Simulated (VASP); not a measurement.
# MgS (Fm-3m) in VASP: a series of runs

MgS is run at these levels: PBEsol; tasks: single point, relaxation of cell and atoms.

Everything below comes from runs of VASP 6.6.1. Logs are shortened: lines on timing, memory, paths and dates and some standing lists are left out, and cuts for length are marked.

**1. The cell of the first run**

Symmetry: Fm-3m, No. 225, cubic system. Conventional cell: a = 5.182 Å, b = 5.182 Å, c = 5.182 Å, α = 90.00°, β = 90.00°, γ = 90.00°. Mg (site symmetry m-3m) has 6 S at 2.59 Å within 3.4 Å. S (site symmetry m-3m) has 6 Mg at 2.59 Å within 3.4 Å.

**2. Single point, PBEsol**

File INCAR:

```
PREC = Accurate
ENCUT = 520
EDIFF = 1E-7
ISMEAR = -1
SIGMA = 0.05
LREAL = False
LASPH = True
NELM = 60
ALGO = Normal
ISIF = 2
LWAVE = False
LCHARG = False
GGA = PS
NBANDS = 11
```

File KPOINTS:

```
Automatic mesh
0
Gamma
  16 16 16
```

File POSCAR:

```
MgS
1.0
    0.0000000000      2.5909606443      2.5909606443
    2.5909606443      0.0000000000      2.5909606443
    2.5909606443      2.5909606443      0.0000000000
Mg S
1 1
Direct
    0.0000000000      0.0000000000      0.0000000000
    0.5000000000      0.5000000000      0.5000000000
```

Potentials or basis: VASP PAW PBE potentials, release 64 (Mg, S).

On the command line:

```sh
$ cat potpaw_PBE.64/Mg/POTCAR potpaw_PBE.64/S/POTCAR > POTCAR
$ mpirun -np 1 vasp_std > vasp.out
```

OUTCAR:

```text
PREC = Accurate
   ENCUT = 520
   EDIFF = 1E-7
   ISMEAR = -1
   LREAL = False
   LASPH = True
   NELM = 60
   ISIF = 2
   GGA = PS

 ion  position               nearest neighbor table
   1  0.000  0.000  0.000-   2 2.59   2 2.59   2 2.59   2 2.59   2 2.59   2 2.59
   2  0.500  0.500  0.500-   1 2.59   1 2.59   1 2.59   1 2.59   1 2.59   1 2.59

  LATTYP: Found a face centered cubic cell.
 ALAT       =     5.1819212886

  Lattice vectors:

 A1 = (   0.0000000000,   2.5909606443,   2.5909606443)
 A2 = (   2.5909606443,   0.0000000000,   2.5909606443)
 A3 = (   2.5909606443,   2.5909606443,   0.0000000000)

Analysis of symmetry for initial positions (statically):
=====================================================================
 Subroutine PRICEL returns:
 Original cell was already a primitive cell.

 Routine SETGRP: Setting up the symmetry group for a
 face centered cubic supercell.

 Subroutine GETGRP returns: Found 48 space group operations
 (whereof 48 operations were pure point group operations)
 out of a pool of 48 trial point group operations.

The static configuration has the point symmetry O_h .

Analysis of symmetry for dynamics (positions and initial velocities):
=====================================================================
 Subroutine PRICEL returns:
 Original cell was already a primitive cell.

 Routine SETGRP: Setting up the symmetry group for a
 face centered cubic supercell.

 Subroutine GETGRP returns: Found 48 space group operations
 (whereof 48 operations were pure point group operations)
 out of a pool of 48 trial point group operations.

The dynamic configuration has the point symmetry O_h .

 Subroutine INISYM returns: Found 48 space group operations
 (whereof 48 operations are pure point group operations),
 and found     1 'primitive' translations

----------------------------------------------------------------------------------------

                                     Primitive cell

  volume of cell :      34.7866

  direct lattice vectors                    reciprocal lattice vectors
     0.000000000  2.590960644  2.590960644    -0.192978616  0.192978616  0.192978616
     2.590960644  0.000000000  2.590960644     0.192978616 -0.192978616  0.192978616
     2.590960644  2.590960644  0.000000000     0.192978616  0.192978616 -0.192978616

  length of vectors
     3.664171683  3.664171683  3.664171683     0.334248768  0.334248768  0.334248768

  position of ions in fractional coordinates (direct lattice)
     0.000000000  0.000000000  0.000000000
     0.500000000  0.500000000  0.500000000

  ion indices of the primitive-cell ions
   primitive index   ion index
                 1           1
                 2           2

----------------------------------------------------------------------------------------

 KPOINTS: Automatic mesh

Automatic generation of k-mesh.
 Grid dimensions read from file:
 generate k-points for:   16   16   16

 Generating k-lattice:

  Cartesian coordinates                     Fractional coordinates (reciprocal lattice)
    -0.012061164  0.012061164  0.012061164     0.062500000  0.000000000  0.000000000
     0.012061164 -0.012061164  0.012061164     0.000000000  0.062500000  0.000000000
     0.012061164  0.012061164 -0.012061164     0.000000000  0.000000000  0.062500000

  Length of vectors
     0.020890548  0.020890548  0.020890548

  Shift w.r.t. Gamma in fractional coordinates (k-lattice)
     0.000000000  0.000000000  0.000000000

 Subroutine IBZKPT returns following result:
 ===========================================

 Found    145 irreducible k-points:

 Following reciprocal coordinates:
            Coordinates               Weight
  0.000000  0.000000  0.000000      1.000000
  0.062500  0.000000  0.000000      8.000000
  0.125000  0.000000  0.000000      8.000000
  0.187500  0.000000  0.000000      8.000000
  0.250000  0.000000  0.000000      8.000000
  0.312500  0.000000  0.000000      8.000000
[... 16 lines left out ...]
 -0.125000  0.062500  0.000000     24.000000
 -0.062500  0.062500  0.000000     12.000000
 [... further k-points ...]
   k-points           NKPTS =    145   k-points in BZ     NKDIM =    145   number of bands    NBANDS=     11
   number of dos      NEDOS =    301   number of ions     NIONS =      2
   total plane-waves  NPLWV =  21952
   dimension x,y,z NGX =    28 NGY =   28 NGZ =   28
   dimension x,y,z NGXF=    56 NGYF=   56 NGZF=   56
   ions per type =               1   1
   NGX,Y,Z   is equivalent  to a cutoff of  12.70, 12.70, 12.70 a.u.
   NGXF,Y,Z  is equivalent  to a cutoff of  25.41, 25.41, 25.41 a.u.
 SYSTEM =  unknown system
   PREC   = accura    normal or accurate (medium, high low for compatibility)
   ISTART =      0    job   : 0-new  1-cont  2-samecut
   ICHARG =      2    charge: 1-file 2-atom 10-const
   ISPIN  =      1    spin polarized calculation?
   LNONCOLLINEAR =      F non collinear calculations
   LSORBIT =      F    spin-orbit coupling
   LASPH  =      T    aspherical Exc in radial PAW
   ENCUT  =  520.0 eV  38.22 Ry    6.18 a.u.   6.81  6.81  6.81*2*pi/ulx,y,z
   NELM   =     60;   NELMIN=  2; NELMDL= -5     # of ELM steps
   EDIFF  = 0.1E-06   stopping-criterion for ELM
   LREAL  =      F    real-space projection
   EDIFFG = 0.1E-05   stopping-criterion for IOM
   NSW    =      0    number of steps for IOM
   IBRION =     -1    ionic relax: 0-MD 1-quasi-New 2-CG
   NFREE  =      0    steps in history (QN), initial steepest desc. (CG)
   ISIF   =      2    stress and relaxation
   ISYM   =      2    0-nonsym 1-usesym 2-fastsym
   POTIM  = 0.5000    time-step for ionic-motion
   TEBEG  =    0.0;   TEEND  =   0.0 temperature during run
   PSTRESS=    0.0 pullay stress
   NELECT =       8.0000    total number of electrons
   NUPDOWN=      -1.0000    fix difference up-down
   EMIN   =  10.00;   EMAX   =-10.00  energy-range for DOS
   EFERMI =   0.00;   METHOD = LEGACY
   ISMEAR =    -1;   SIGMA  =   0.05  broadening in eV -4-tet -1-fermi 0-gaus
   EFERMI_NEDOS =   21; number of points for ismear=-14 and -15
   IALGO  =     38    algorithm
   IMIX   =      4    mixing-type and parameters
     AMIX     =   0.40;   BMIX     =  1.00
     AMIX_MAG =   1.60;   BMIX_MAG =  1.00
  volume/ion in A,a.u.               =      17.39       117.38
  Fermi-wavevector in a.u.,A,eV,Ry     =   1.002999  1.895394 13.687567  1.006008
  Thomas-Fermi vector in A             =   2.135523
   LORBIT       =      0    0 simple, 1 ext, 2 COOP (PROOUT), +10 PAW based schemes
   GGA     = PS    functional components
   LHFCALC =     F    Hartree Fock is set to
   AEXX    =    0.0000 exact exchange contribution
   IVDW    =     0    specifies the selected vdW correction
   LEPSILON=     F    determine dielectric tensor
   LRPA    =     F    only Hartree local field effects (RPA)
 non-spin polarized calculation
  energy-cutoff  :      520.00
  volume of cell :       34.79
 maximum number of plane-waves:       960
   NGX = 13   NGY = 13   NGZ = 13

 number of electron       7.9999999 magnetization

 Free energy of the ion-electron system (eV)
  ---------------------------------------------------
  ext. energy  EPLUGINS =         0.00000000
  ---------------------------------------------------
  free energy    TOTEN  =        -9.07530327 eV

  energy without entropy =       -9.07530327  energy(sigma->0) =       -9.07530327

 E-fermi :   4.8209     XC(G=0):  -9.8878

 val. band max:        3.7859685552   @ k =   0.0000   0.0000   0.0000
 cond. band min:       6.5160635715   @ k =   0.5000   0.5000   0.0000
 fundamental gap:      2.7300950163
 Fermi energy:         4.8209345380

 k-point     1 :       0.0000    0.0000    0.0000
  band No.  band energies     occupation
      1      -8.9687      2.00000
      2       3.7860      2.00000
      3       3.7860      2.00000
      4       3.7860      2.00000
      5       7.4764      0.00000
      6      11.6325      0.00000
      7      11.6325      0.00000
      8      11.6325      0.00000
      9      14.1112      0.00000
     10      14.1112      0.00000
     11      16.1118      0.00000

 k-point     2 :       0.0625    0.0000    0.0000
  band No.  band energies     occupation
      1      -8.9291      2.00000
      2       3.4617      2.00000
      3       3.7578      2.00000
      4       3.7578      2.00000
      5       7.7460      0.00000
      6      11.5002      0.00000
      7      11.7159      0.00000
      8      11.7159      0.00000
      9      13.8665      0.00000
     10      13.8665      0.00000
     11      16.4412      0.00000

 k-point     3 :       0.1250    0.0000    0.0000
  band No.  band energies     occupation
      1      -8.8129      2.00000
      2       2.7083      2.00000
      3       3.6803      2.00000
      4       3.6803      2.00000
      5       8.2815      0.00000
      6      11.3140      0.00000
      7      11.8905      0.00000
      8      11.8905      0.00000
      9      13.4664      0.00000
     10      13.4664      0.00000
     11      16.4413      0.00000

 k-point     4 :       0.1875    0.0000    0.0000
  band No.  band energies     occupation
      1      -8.6282      2.00000
      2       1.8076      2.00000
      3       3.5709      2.00000
      4       3.5709      2.00000
      5       8.6430      0.00000
      6      11.4569      0.00000
      7      11.8648      0.00000
      8      11.8648      0.00000
      9      13.4605      0.00000
     10      13.4605      0.00000
     11      16.0436      0.00000

 k-point     5 :       0.2500    0.0000    0.0000
  band No.  band energies     occupation
      1      -8.3903      2.00000
      2       0.9058      2.00000
      3       3.4507      2.00000
      4       3.4507      2.00000
      5       8.6610      0.00000
      6      11.5388      0.00000
      7      11.5388      0.00000
      8      12.0680      0.00000
      9      14.0252      0.00000
     10      14.0252      0.00000
     11      15.6305      0.00000
[... 211 lines left out ...]
 k-point    21 :      -0.2500    0.0625    0.0000
  band No.  band energies     occupation
      1      -8.2743      2.00000
      2       0.6262      2.00000
      3       3.1140      2.00000
      4       3.4917      2.00000
      5       8.8465      0.00000
      6      11.3506      0.00000
      7      11.3667      0.00000
      8      12.0849      0.00000
      9      13.7349      0.00000
     10      15.1560      0.00000
     11      15.8886      0.00000

 k-point    22 :      -0.1875    0.0625    0.0000
  band No.  band energies     occupation
      1      -8.5223      2.00000
      2       1.4772      2.00000
      3       3.2523      2.00000
      4       3.6144      2.00000
      5       8.8962      0.00000
      6      11.3213      0.00000
      7      11.7650      0.00000
      8      11.8282      0.00000
      9      13.0210      0.00000
     10      14.3435      0.00000
     11      16.2815      0.00000

 k-point    23 :      -0.1250    0.0625    0.0000
  band No.  band energies     occupation
      1      -8.7250      2.00000
      2       2.3379      2.00000
      3       3.4152      2.00000
      4       3.7120      2.00000
      5       8.6235      0.00000
      6      11.0993      0.00000
      7      11.9668      0.00000
      8      12.0555      0.00000
      9      12.8197      0.00000
     10      13.8921      0.00000
     11      16.6968      0.00000

 k-point    24 :      -0.0625    0.0625    0.0000
  band No.  band energies     occupation
      1      -8.8640      2.00000
      2       3.0696      2.00000
      3       3.5953      2.00000
      4       3.7642      2.00000
      5       8.1096      0.00000
      6      11.2722      0.00000
      7      11.7983      0.00000
      8      11.9458      0.00000
      9      13.2865      0.00000
     10      13.8959      0.00000
     11      16.8270      0.00000

 [... further k-points ...]

------------------------ aborting loop because EDIFF is reached ----------------------------------------

  FORCE on cell =-STRESS in cart. coord.  units (eV):
  Direction    XX          YY          ZZ          XY          YZ          ZX
  --------------------------------------------------------------------------------------
  -------------------------------------------------------------------------------------
  Total       -0.0421503     -0.0421503     -0.0421503      0.0000000      0.0000000      0.0000000
  in kB       -1.9413293     -1.9413293     -1.9413293      0.0000000      0.0000000      0.0000000
  external PRESSURE =      -1.9413293 kB  Pullay stress =       0.0000000 kB

 VOLUME and BASIS-vectors are now :
 -----------------------------------------------------------------------------
  energy-cutoff  :      520.00
  volume of cell :       34.79
      direct lattice vectors                 reciprocal lattice vectors
     0.000000000  2.590960644  2.590960644    -0.192978616  0.192978616  0.192978616
     2.590960644  0.000000000  2.590960644     0.192978616 -0.192978616  0.192978616
     2.590960644  2.590960644  0.000000000     0.192978616  0.192978616 -0.192978616

 POSITION                                       TOTAL-FORCE (eV/Angst)
 -----------------------------------------------------------------------------------
      0.00000      0.00000      0.00000         0.000000      0.000000      0.000000
      2.59096      2.59096      2.59096        -0.000000     -0.000000     -0.000000
 -----------------------------------------------------------------------------------
    total drift:                                0.000000      0.000000      0.000000

  FREE ENERGIE OF THE ION-ELECTRON SYSTEM (eV)
  ---------------------------------------------------
  free  energy   TOTEN  =        -9.0753032695 eV

  energy  without entropy=       -9.0753032694  energy(sigma->0) =       -9.07530327
```

It took 22 s on 1 thread of Intel Xeon 8481C, shared host; peak memory 0.2 GiB.

Results:

```
Free energy            : -9.0753 eV
Pressure               : -0.2 GPa
Band gap on the k mesh : 2.73 eV (least direct gap 3.69 eV)
```

Caveat: the PAW data sets were made with another functional, which shifts forces and pressure a little. A k mesh can miss the band edges.

(Part 1 of 2 ends here.)
